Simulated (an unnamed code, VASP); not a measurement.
# One calculation of MgCd3Te4, two programs

Contents of INCAR:

```
ALGO = Normal
EDIFF = 1E-6
ENCUT = 520
GGA = PE
ISIF = 2
ISMEAR = 0
LASPH = True
LCHARG = True
LELF = True
LREAL = False
LVHAR = True
LWAVE = False
NBANDS = 41
NELM = 80
PREC = Accurate
SIGMA = 0.1
```

The input KPOINTS:

```
k-points
0
Gamma
  6 6 1
```

Contents of POSCAR:

```
MgCd3Te4
1.0
    4.6605771000      0.0000000000      0.0000000000
   -2.3302886000      4.0361782000      0.0000000000
    0.0000000000      0.0000000000     15.2376581000
Mg Cd Te
1 3 4
Direct
    0.3333333000      0.6666667000      0.4972790000
    0.3333333000      0.6666667000      0.9989420000
    0.6666667000      0.3333333000      0.2513670000
    0.6666667000      0.3333333000      0.7471570000
    0.3333333000      0.6666667000      0.1873180000
    0.3333333000      0.6666667000      0.6829070000
    0.6666667000      0.3333333000      0.4396660000
    0.6666667000      0.3333333000      0.9353650000
```

Input for the unnamed code:

```yaml
crystal:
  lattice:
    - [4.6605771, 0.0, 0.0]
    - [-2.3302886, 4.0361782, 0.0]
    - [0.0, 0.0, 15.2376581]
  atoms:
    - { symbol: Mg, position: [0.3333333, 0.6666667, 0.497279] }
    - { symbol: Cd, position: [0.3333333, 0.6666667, 0.998942] }
    - { symbol: Cd, position: [0.6666667, 0.3333333, 0.251367] }
    - { symbol: Cd, position: [0.6666667, 0.3333333, 0.747157] }
    - { symbol: Te, position: [0.3333333, 0.6666667, 0.187318] }
    - { symbol: Te, position: [0.3333333, 0.6666667, 0.682907] }
    - { symbol: Te, position: [0.6666667, 0.3333333, 0.439666] }
    - { symbol: Te, position: [0.6666667, 0.3333333, 0.935365] }
basis:
  ecutwfc: 420
kpoints:
  mp_grid: { grid: [6, 6, 1] }
hamiltonian:
  xc: pbe
scf:
  occupations: { method: gaussian, width: 0.1 }
  lower_state_search: "off"
output:
  forces: true
  stress: true
  eigenvalues: true
```

Alike in both runs: task single point; functional PBE; k mesh 6 × 6 × 1; occupations gaussian, width 0.1 eV; no spin polarisation.

```csv
,VASP,unnamed code
version,VASP 6.6.1,unnamed code
potentials or method,"VASP PAW PBE potentials, release 64 (Mg, Cd, Te)","scalar-relativistic, plane waves, PAW"
plane-wave cutoff (eV),520,420
valence electrons in the cell,62,134
```

```tsv
	VASP	unnamed code	unnamed code less VASP
gap on the k mesh at the Fermi level (eV)	0.90	0.91	+0.004
least direct gap on the mesh (eV)	0.90	0.91	+0.004
pressure (GPa)	0.1	0.0	-0.08
rms of the force components (eV/Å)	0.006	0.003	-0.0029
```

Atom by atom the forces differ by 0.004 eV/Å (rms over components). VASP's potentials hold 62 valence electrons a cell and the unnamed code's 134, so a difference there can come from the potentials and not from the codes.

Spin-orbit coupling is off throughout.

Time and hardware:

- unnamed code: 2.9 s of wall time on 4 threads of an Intel Xeon Platinum 8488C (Sapphire Rapids), started by `dft run input.yaml --threads 4 --pin off --max-ram 8192MiB --backend cpu --events-out ev --progress --plain --runs-dir out`.

Each time is that of a single run on a host shared with other jobs, which can slow it. A time includes anything else that the run computed. The unnamed code was a development build.
